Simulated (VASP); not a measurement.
# Cu (P2_1/m) in VASP: single point with PBE

Aim: the single point of Cu with PBE.

Everything below comes from runs of VASP 6.6.1. Logs are shortened: lines on timing, memory, paths and dates and some standing lists are left out, and cuts for length are marked.

## Step 1: The cell of the first run

The structure is monoclinic, space group P2_1/m (No. 11). Conventional cell: a = 2.500 Å, b = 4.167 Å, c = 2.500 Å, α = 90.00°, β = 112.89°, γ = 90.00°. Cu (site symmetry m) has 14 Cu at 2.36 to 3.18 Å within 3.2 Å.

## Step 2: Single point, PBE (atoms displaced along several vibrational modes)

File INCAR:

```
SYSTEM = Cu
PREC = Accurate
ENCUT = 520
EDIFF = 1E-6
ISMEAR = 0
SIGMA = 0.15
LREAL = .FALSE.
LASPH = .TRUE.
NELM = 80
ALGO = Fast
ISIF = 2
LWAVE = .FALSE.
LCHARG = .TRUE.
GGA = PE
LELF = .TRUE.
LVHAR = .TRUE.
NBANDS = 18
```

File KPOINTS:

```
regular mesh
0
G
  20 20 12
  0 0 0
```

File POSCAR:

```
Cu
1.0
   -1.4732621048      1.4732621048      1.3819816208
    1.4732621048     -1.4732621048      1.3819816208
    2.9465242096      2.9465242096      0.0000000000
Cu
2
Direct
   -0.0230446282     -0.0934547504      0.0000000000
    0.5230446282      0.5934547504      0.5000000000
```

Potentials or basis: VASP PAW PBE potentials, release 64 (Cu).

Run with:

```sh
$ cat potpaw_PBE.64/Cu/POTCAR > POTCAR
$ mpirun -np 1 vasp_std > vasp.out
```

OUTCAR:

```text
SYSTEM = Cu
   PREC = Accurate
   ENCUT = 520
   EDIFF = 1E-6
   ISMEAR = 0
   LREAL = .FALSE.
   LASPH = .TRUE.
   NELM = 80
   ISIF = 2
   GGA = PE

 ion  position               nearest neighbor table
   1  0.977  0.907  0.000-   2 2.36   2 2.36   2 2.71   2 2.71   2 2.77   2 2.77
   2  0.523  0.593  0.500-   1 2.36   1 2.36   1 2.71   1 2.71   1 2.77   1 2.77

  LATTYP: Found a base centered orthorhombic cell.
 ALAT       =     2.7639632416
 B/A-ratio  =     1.5076229801
 C/A-ratio  =     1.5076229801

  Lattice vectors:

 A1 = (  -1.4732621048,   1.4732621048,   1.3819816208)
 A2 = (   1.4732621048,  -1.4732621048,   1.3819816208)
 A3 = (   2.9465242096,   2.9465242096,   0.0000000000)

Analysis of symmetry for initial positions (statically):
=====================================================================
 Subroutine PRICEL returns:
 Original cell was already a primitive cell.

 Routine SETGRP: Setting up the symmetry group for a
 base centered orthorhombic supercell.

 Subroutine GETGRP returns: Found  4 space group operations
 (whereof  2 operations were pure point group operations)
 out of a pool of  8 trial point group operations.

The static configuration has the point symmetry C_1h.
 The point group associated with its full space group is C_2h.

Analysis of symmetry for dynamics (positions and initial velocities):
=====================================================================
 Subroutine PRICEL returns:
 Original cell was already a primitive cell.

 Routine SETGRP: Setting up the symmetry group for a
 base centered orthorhombic supercell.

 Subroutine GETGRP returns: Found  4 space group operations
 (whereof  2 operations were pure point group operations)
 out of a pool of  8 trial point group operations.

The dynamic configuration has the point symmetry C_1h.
 The point group associated with its full space group is C_2h.

 Subroutine INISYM returns: Found  4 space group operations
 (whereof  2 operations are pure point group operations),
 and found     1 'primitive' translations

----------------------------------------------------------------------------------------

                                     Primitive cell

  volume of cell :      23.9967

  direct lattice vectors                    reciprocal lattice vectors
    -1.473262105  1.473262105  1.381981621    -0.169691462  0.169691462  0.361799312
     1.473262105 -1.473262105  1.381981621     0.169691462 -0.169691462  0.361799312
     2.946524210  2.946524210  0.000000000     0.169691462  0.169691462  0.000000000

  length of vectors
     2.500175126  2.500175126  4.167014499     0.434153345  0.434153345  0.239979967

  position of ions in fractional coordinates (direct lattice)
     0.976955372  0.906545250  0.000000000
     0.523044628  0.593454750  0.500000000

  ion indices of the primitive-cell ions
   primitive index   ion index
                 1           1
                 2           2

----------------------------------------------------------------------------------------

 KPOINTS: regular mesh

Automatic generation of k-mesh.
 Grid dimensions read from file:
 generate k-points for:   20   20   12

 Generating k-lattice:

  Cartesian coordinates                     Fractional coordinates (reciprocal lattice)
    -0.008484573  0.008484573  0.018089966     0.050000000 -0.000000000  0.000000000
     0.008484573 -0.008484573  0.018089966    -0.000000000  0.050000000  0.000000000
     0.014140955  0.014140955  0.000000000     0.000000000  0.000000000  0.083333333

  Length of vectors
     0.021707667  0.021707667  0.019998331

  Shift w.r.t. Gamma in fractional coordinates (k-lattice)
     0.000000000  0.000000000  0.000000000

 Subroutine IBZKPT returns following result:
 ===========================================

 Found   1414 irreducible k-points:

 Following reciprocal coordinates:
            Coordinates               Weight
  0.000000  0.000000  0.000000      1.000000
  0.050000 -0.000000  0.000000      2.000000
 -0.000000  0.050000  0.000000      2.000000
  0.100000  0.000000  0.000000      2.000000
  0.000000  0.100000  0.000000      2.000000
  0.150000  0.000000  0.000000      2.000000
[... 16 lines left out ...]
  0.100000  0.050000  0.000000      2.000000
  0.050000  0.100000  0.000000      2.000000
 [... further k-points ...]
   k-points           NKPTS =   1414   k-points in BZ     NKDIM =   1414   number of bands    NBANDS=     18
   number of dos      NEDOS =    301   number of ions     NIONS =      2
   total plane-waves  NPLWV =  12800
   dimension x,y,z NGX =    20 NGY =   20 NGZ =   32
   dimension x,y,z NGXF=    40 NGYF=   40 NGZF=   64
   ions per type =               2
   NGX,Y,Z   is equivalent  to a cutoff of  13.30, 13.30, 12.77 a.u.
   NGXF,Y,Z  is equivalent  to a cutoff of  26.60, 26.60, 25.53 a.u.
 SYSTEM =  Cu
   PREC   = accura    normal or accurate (medium, high low for compatibility)
   ISTART =      0    job   : 0-new  1-cont  2-samecut
   ICHARG =      2    charge: 1-file 2-atom 10-const
   ISPIN  =      1    spin polarized calculation?
   LNONCOLLINEAR =      F non collinear calculations
   LSORBIT =      F    spin-orbit coupling
   LASPH  =      T    aspherical Exc in radial PAW
   ENCUT  =  520.0 eV  38.22 Ry    6.18 a.u.   4.65  4.65  7.75*2*pi/ulx,y,z
   NELM   =     80;   NELMIN=  2; NELMDL= -5     # of ELM steps
   EDIFF  = 0.1E-05   stopping-criterion for ELM
   LREAL  =      F    real-space projection
[... 7 lines left out ...]
   TEBEG  =    0.0;   TEEND  =   0.0 temperature during run
   PSTRESS=    0.0 pullay stress
   NELECT =      22.0000    total number of electrons
   NUPDOWN=      -1.0000    fix difference up-down
   EMIN   =  10.00;   EMAX   =-10.00  energy-range for DOS
   EFERMI =   0.00;   METHOD = LEGACY
   ISMEAR =     0;   SIGMA  =   0.15  broadening in eV -4-tet -1-fermi 0-gaus
   EFERMI_NEDOS =   21; number of points for ismear=-14 and -15
   IALGO  =     68    algorithm
   IMIX   =      4    mixing-type and parameters
     AMIX     =   0.40;   BMIX     =  1.00
     AMIX_MAG =   1.60;   BMIX_MAG =  1.00
  volume/ion in A,a.u.               =      12.00        80.97
  Fermi-wavevector in a.u.,A,eV,Ry     =   1.590370  3.005364 34.412918  2.529278
  Thomas-Fermi vector in A             =   2.689076
   LORBIT       =      0    0 simple, 1 ext, 2 COOP (PROOUT), +10 PAW based schemes
   GGA     = PE    functional components
   LHFCALC =     F    Hartree Fock is set to
   AEXX    =    0.0000 exact exchange contribution
   IVDW    =     0    specifies the selected vdW correction
   LEPSILON=     F    determine dielectric tensor
   LRPA    =     F    only Hartree local field effects (RPA)
 non-spin polarized calculation
 RMM-DIIS sequential band-by-band and
 Gauss-broadening in eV      SIGMA  =   0.15
  energy-cutoff  :      520.00
  volume of cell :       24.00
 maximum number of plane-waves:       664
   NGX =  9   NGY =  9   NGZ = 15

 number of electron      22.0000008 magnetization

 Free energy of the ion-electron system (eV)
  ---------------------------------------------------
  ext. energy  EPLUGINS =         0.00000000
  ---------------------------------------------------
  free energy    TOTEN  =        -7.26747047 eV

  energy without entropy =       -7.25942449  energy(sigma->0) =       -7.26344748

 E-fermi :   7.3811     XC(G=0): -12.6255

 val. band max:        7.3800671423   @ k =   0.5000   0.2500   0.0833
 cond. band min:       7.3814033731   @ k =   0.5000   0.1500   0.1667
 fundamental gap:      0.0013362308
 Fermi energy:         7.3811256270

 k-point     1 :       0.0000    0.0000    0.0000
  band No.  band energies     occupation
      1      -1.8281      2.00000
      2       2.4791      2.00000
      3       3.9507      2.00000
      4       4.0672      2.00000
      5       4.3751      2.00000
      6       4.5787      2.00000
[... 10 lines left out ...]
     17      30.9987      0.00000
     18      31.6788      0.00000

 k-point     2 :       0.0500   -0.0000    0.0000
  band No.  band energies     occupation
      1      -1.7531      2.00000
      2       2.5237      2.00000
      3       3.9387      2.00000
      4       4.0764      2.00000
      5       4.3977      2.00000
      6       4.5629      2.00000
[... 10 lines left out ...]
     17      31.5349      0.00000
     18      31.6181      0.00000

 k-point     3 :      -0.0000    0.0500    0.0000
  band No.  band energies     occupation
      1      -1.7536      2.00000
      2       2.5209      2.00000
      3       3.9403      2.00000
      4       4.1059      2.00000
      5       4.3664      2.00000
      6       4.5756      2.00000
[... 10 lines left out ...]
     17      31.3237      0.00000
     18      31.7639      0.00000

 k-point     4 :       0.1000    0.0000    0.0000
  band No.  band energies     occupation
      1      -1.5298      2.00000
      2       2.6521      2.00000
      3       3.9051      2.00000
      4       4.0942      2.00000
      5       4.4683      2.00000
      6       4.5144      2.00000
[... 10 lines left out ...]
     17      30.3924      0.00000
     18      30.4234      0.00000

 k-point     5 :       0.0000    0.1000    0.0000
  band No.  band energies     occupation
      1      -1.5318      2.00000
      2       2.6403      2.00000
      3       3.9247      2.00000
      4       4.1953      2.00000
      5       4.3483      2.00000
      6       4.5610      2.00000
[... 10 lines left out ...]
     17      30.6020      0.00000
     18      31.3795      0.00000

 k-point     6 :       0.1500    0.0000    0.0000
  band No.  band energies     occupation
      1      -1.1631      2.00000
      2       2.8467      2.00000
      3       3.8536      2.00000
      4       4.1039      2.00000
      5       4.4261      2.00000
      6       4.5903      2.00000
[... 307 lines left out ...]
 k-point    21 :       0.0000    0.5000    0.0000
  band No.  band energies     occupation
      1       2.5447      2.00000
      2       3.1449      2.00000
      3       3.1700      2.00000
      4       4.1421      2.00000
      5       4.3731      2.00000
      6       4.3870      2.00000
[... 10 lines left out ...]
     17      23.4630      0.00000
     18      24.9136      0.00000

 k-point    22 :       0.0500    0.0500    0.0000
  band No.  band energies     occupation
      1      -1.6213      2.00000
      2       2.5954      2.00000
      3       3.8880      2.00000
      4       4.1318      2.00000
      5       4.3751      2.00000
      6       4.5555      2.00000
[... 10 lines left out ...]
     17      31.4145      0.00000
     18      32.2908      0.00000

 k-point    23 :       0.1000    0.0500    0.0000
  band No.  band energies     occupation
      1      -1.3424      2.00000
      2       2.7474      2.00000
      3       3.8315      2.00000
      4       4.1479      2.00000
      5       4.4391      2.00000
      6       4.5038      2.00000
[... 10 lines left out ...]
     17      30.3007      0.00000
     18      31.2935      0.00000

 k-point    24 :       0.0500    0.1000    0.0000
  band No.  band energies     occupation
      1      -1.3441      2.00000
      2       2.7370      2.00000
      3       3.8503      2.00000
      4       4.2356      2.00000
      5       4.3376      2.00000
      6       4.5413      2.00000
[... 10 lines left out ...]
     17      30.1446      0.00000
     18      31.0886      0.00000

 [... further k-points ...]
[... 5 lines left out ...]
  --------------------------------------------------------------------------------------
  -------------------------------------------------------------------------------------
  Total        0.8242623      0.8242623      0.0047983      0.4298647      0.1688708     -0.1688708
  in kB       55.0330684     55.0330684      0.3203663     28.7005412     11.2749038    -11.2749030
  external PRESSURE =      36.7955010 kB  Pullay stress =       0.0000000 kB

 VOLUME and BASIS-vectors are now :
 -----------------------------------------------------------------------------
  energy-cutoff  :      520.00
  volume of cell :       24.00
      direct lattice vectors                 reciprocal lattice vectors
    -1.473262105  1.473262105  1.381981621    -0.169691462  0.169691462  0.361799312
     1.473262105 -1.473262105  1.381981621     0.169691462 -0.169691462  0.361799312
     2.946524210  2.946524210  0.000000000     0.169691462  0.169691462  0.000000000

 POSITION                                       TOTAL-FORCE (eV/Angst)
 -----------------------------------------------------------------------------------
     -0.10373      0.10373      2.60296        -0.110825      0.110825      0.792447
      1.57699      1.36953      1.54298         0.110825     -0.110825     -0.792447
 -----------------------------------------------------------------------------------
    total drift:                                0.000000      0.000000     -0.000000

  FREE ENERGIE OF THE ION-ELECTRON SYSTEM (eV)
  ---------------------------------------------------
  free  energy   TOTEN  =        -7.2674704653 eV

  energy  without entropy=       -7.2594244851  energy(sigma->0) =       -7.26344748
```

Wall time 14 min (1 thread of Intel Xeon 8259CL, shared host); peak memory 0.57 GiB.

What came out:

| Item | Value |
| --- | --- |
| Free energy | -7.2675 eV |
| Pressure | 3.7 GPa |
| Largest force | 0.808 eV/Å |
| Band gap on the k mesh | zero (bands 11 and 12 overlap by 6.10 eV) |

Forces on the atoms (eV/Å):
```
Cu  -0.111  0.111  0.792
Cu   0.111 -0.111 -0.792
```

Caveat: the cell differs from its parent crystal (atoms displaced along several vibrational modes); the stress differs along the axes, from 0 to 6 GPa.
